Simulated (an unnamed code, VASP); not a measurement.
# Two plane-wave programs on LaGa2

Contents of INCAR:

```
PREC     = Accurate       # precision mode
ENCUT    = 600            # plane-wave cutoff, eV
EDIFF    = 1E-6           # SCF threshold, eV
ISMEAR   = 0              # smearing method
SIGMA    = 0.1            # smearing width, eV
LREAL    = F              # projectors in reciprocal space
LASPH    = T              # aspherical terms in the spheres
NELM     = 100            # most SCF steps
ALGO     = Normal         # electronic algorithm
ISIF     = 3              # what is computed and relaxed
LWAVE    = F              # write WAVECAR
LCHARG   = F              # write CHGCAR
GGA      = CA             # functional
IBRION   = 2              # ionic algorithm
NSW      = 100            # ionic steps
EDIFFG   = -0.005         # ionic threshold
```

Contents of KPOINTS:

```
regular mesh
0
Gamma
  12 12 10
```

Contents of POSCAR:

```
LaGa2
1.0
    4.3200000000      0.0000000000      0.0000000000
   -2.1600000000      3.7412297443      0.0000000000
    0.0000000000      0.0000000000      4.4160000000
La Ga
1 2
Direct
    0.0000000000      0.0000000000      0.0000000000
    0.3333333333      0.6666666667      0.5000000000
    0.6666666667      0.3333333333      0.5000000000
```

Input for the unnamed code:

```yaml
crystal:
  lattice:
    - [4.32, 0.0, 0.0]
    - [-2.16, 3.7412297443, 0.0]
    - [0.0, 0.0, 4.416]
  atoms:
    - { symbol: La, position: [0.0, 0.0, 0.0] }
    - { symbol: Ga, position: [0.3333333333, 0.6666666667, 0.5] }
    - { symbol: Ga, position: [0.6666666667, 0.3333333333, 0.5] }
basis:
  ecutwfc: 420
kpoints:
  mp_grid: { grid: [12, 12, 10] }
hamiltonian:
  xc: lda
scf:
  occupations: { method: gaussian, width: 0.1 }
output:
  forces: true
  stress: true
  eigenvalues: true
  write_density: true
  write_potential: true
  elf: true
  volumetric_format: npy
relax:
  adjacent_minimum: "off"
  f_tol: 0.005
  max_steps: 80
  cell: { stress_tol: 0.05 }
```

Alike in both runs: task relaxation of cell and atoms; functional LDA; k mesh 12 × 12 × 10; occupations gaussian, width 0.1 eV; no spin polarisation.

|  | VASP | unnamed code |
| --- | --- | --- |
| version | VASP 6.6.1 | unnamed code |
| potentials or method | VASP PAW LDA potentials, release 64 (La, Ga_d) | scalar-relativistic, plane waves, PAW |
| plane-wave cutoff (eV) | 600 | 420 |
| valence electrons in the cell | 37 | 37 |

|  | VASP | unnamed code | unnamed code less VASP |
| --- | --- | --- | --- |
| gap on the k mesh at the Fermi level, each at its own relaxed structure (eV) | none | none | - |
| relaxed volume (Å³/atom) | 22.45 | 22.41 | -0.039 |
| relaxed length of the cell vector where the two differ most in proportion (Å) | 4.230 | 4.227 | -0.0033 |

LDA's correlation is that of Perdew and Zunger in VASP and of Perdew and Wang (1992) in the unnamed code. A gap of «none» marks a metal or a gap that the smearing closes.

Neither program's run includes spin-orbit coupling.

Run times:

|  | unnamed code | VASP |
| --- | --- | --- |
| wall time | 37 s | not given |
| run on | 2 threads | 1 core |
| processor | not recorded | AMD EPYC 9R45 (Zen 5) |
| launch command | `dft run input.yaml --threads 2 --pin off --max-ram 5120MiB --backend cpu --events-out ev --progress --plain --runs-dir out` | `mpirun -np 1 vasp_std > vasp.out` |

Each time is that of a single run on a shared host, so it is rough. The unnamed code's time covers its whole relaxation, of 5 steps. The unnamed code was a development build.
